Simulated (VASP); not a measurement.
Wanted: the native input for a VASP 6.6.1 run.

- Task: single point
- Functional: r2SCAN
- Potentials or basis: VASP PAW PBE potentials, release 64 (C)
- Cutoff: 520 eV
- k mesh: 14 × 8 × 6
- Occupations: gaussian, width 0.1 eV
- Spin: no spin polarisation
- Dipole correction: no
- Further INCAR settings: ALGO = Normal; EDIFF = 1e-06; NBANDS = 26

C:

```xyz
8
Lattice="2.4562 0.0000 0.0000 0.0000 4.2529 0.0000 0.0000 0.0000 6.9021" Properties=species:S:1:pos:R:3 pbc="T T T"
C     1.2281    1.7719    5.1774
C     1.2281    3.8984    1.7247
C     1.2281    2.4810    1.7247
C     1.2281    0.3545    5.1774
C     0.0000    3.8984    5.1774
C     0.0000    1.7719    1.7247
C     0.0000    0.3545    1.7247
C     0.0000    2.4810    5.1774
```

This cell differs from its parent crystal: strain along c alone, the other axes held: -3.0 %, then relaxed in part.

These files were run (other wordings do the same):

POSCAR

```
C
1.0
    2.4562483271      0.0000000000      0.0000000000
    0.0000000000      4.2529223502      0.0000000000
    0.0000000000      0.0000000000      6.9020869536
C
8
Direct
    0.5000000000      0.4166422362      0.7501146362
    0.5000000000      0.9166422362      0.2498853638
    0.5000000000      0.5833577638      0.2498853638
    0.5000000000      0.0833577638      0.7501146362
    0.0000000000      0.9166422362      0.7501146362
    0.0000000000      0.4166422362      0.2498853638
    0.0000000000      0.0833577638      0.2498853638
    0.0000000000      0.5833577638      0.7501146362
```

INCAR.step1

```
SYSTEM = C
PREC = Accurate
ENCUT = 520
ISMEAR = 0
SIGMA = 0.1
LREAL = .FALSE.
LASPH = .TRUE.
NELM = 100
NBANDS = 26
GGA = PE
ALGO = Normal
EDIFF = 1E-4
LWAVE = .TRUE.
LCHARG = .FALSE.
```

INCAR.step2

```
SYSTEM = C
PREC = Accurate
ENCUT = 520
EDIFF = 1E-6
ISMEAR = 0
SIGMA = 0.1
LREAL = .FALSE.
LASPH = .TRUE.
NELM = 100
ALGO = Normal
ISIF = 2
LWAVE = .FALSE.
LCHARG = .TRUE.
METAGGA = R2SCAN
LMIXTAU = .TRUE.
LELF = .TRUE.
LVHAR = .TRUE.
NBANDS = 26
ISTART = 1
```

KPOINTS

```
regular mesh
0
G
  14 8 6
  0 0 0
```

Potentials or basis: VASP PAW PBE potentials, release 64 (C).

Launch:

```sh
$ cat potpaw_PBE.64/C/POTCAR > POTCAR
$ cp INCAR.step1 INCAR
$ mpirun -np 1 vasp_std > vasp.out
$ cp INCAR.step2 INCAR
$ mpirun -np 1 vasp_std > vasp.out
```

It gave:

| Quantity | Value |
| --- | --- |
| Pressure | 0.9 GPa |
| Band gap on the k mesh | zero (bands 16 and 17 overlap by 0.10 eV) |

Caveat: the cell differs from its parent crystal (strain along c alone, the other axes held: -3.0 %, then relaxed in part); the PAW data sets were made with another functional, which shifts forces and pressure a little.

Run time: 7.2 min on 1 thread of Intel(R) Xeon(R) 6975P-C (Granite Rapids), with other jobs on the host, peak memory 0.3 GiB.
